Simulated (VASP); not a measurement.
CaF2: single point with PBEsol

CaF2:

```
Ca F
1.0
     0.00000    2.73100    2.73100
     2.73100    0.00000    2.73100
     2.73100    2.73100    0.00000
Ca F
1 2
Direct
  0.00000 0.00000 0.00000
  0.25000 0.25000 0.25000
  0.75183 0.74817 0.75183
```

```yaml
Program: VASP 6.6.1
Task: single point
Functional: PBEsol
Potentials_or_basis: VASP PAW PBE potentials, release 64 (Ca_sv, F)
Cutoff: 600 eV
k_mesh: 5 × 5 × 5
Occupations: gaussian, width 0.01 eV
Spin: no spin polarisation
Dipole_correction: no
Further_INCAR_settings: ALGO = Normal; EDIFF = 1e-06; NBANDS = 19
```

```json
{"Pressure": "-1.7 GPa", "Largest force": "0.044 eV/Å", "Band gap on the k mesh": "7.16 eV (least direct gap 7.35 eV)"}
```

Forces on the atoms (eV/Å):
```
Ca   0.000  0.021  0.000
F    0.000  0.023  0.000
F    0.000 -0.044  0.000
```

Stress tensor (GPa, compression positive):
```
-1.66  0.00  0.09
 0.00 -1.66  0.00
 0.09  0.00 -1.66
```

Levels at points of the mesh, in eV from the valence-band top:
| k point | band 9 | band 10 | band 11 | band 12 | band 13 | band 14 | band 15 | band 16 |
| --- | --- | --- | --- | --- | --- | --- | --- | --- |
| (0.00, 0.00, 0.00) | -2.08 | -0.20 | -0.20 | -0.20 | 7.16 | 9.18 | 9.18 | 11.27 |

It took 10 s on 1 thread of Intel(R) Xeon(R) 6975P-C (Granite Rapids), with other jobs on the host, peak memory 0.18 GiB.

Caveat: the PAW data sets were made with another functional, which shifts forces and pressure a little; an odd mesh through Γ misses points on the zone boundary, where band edges can lie.
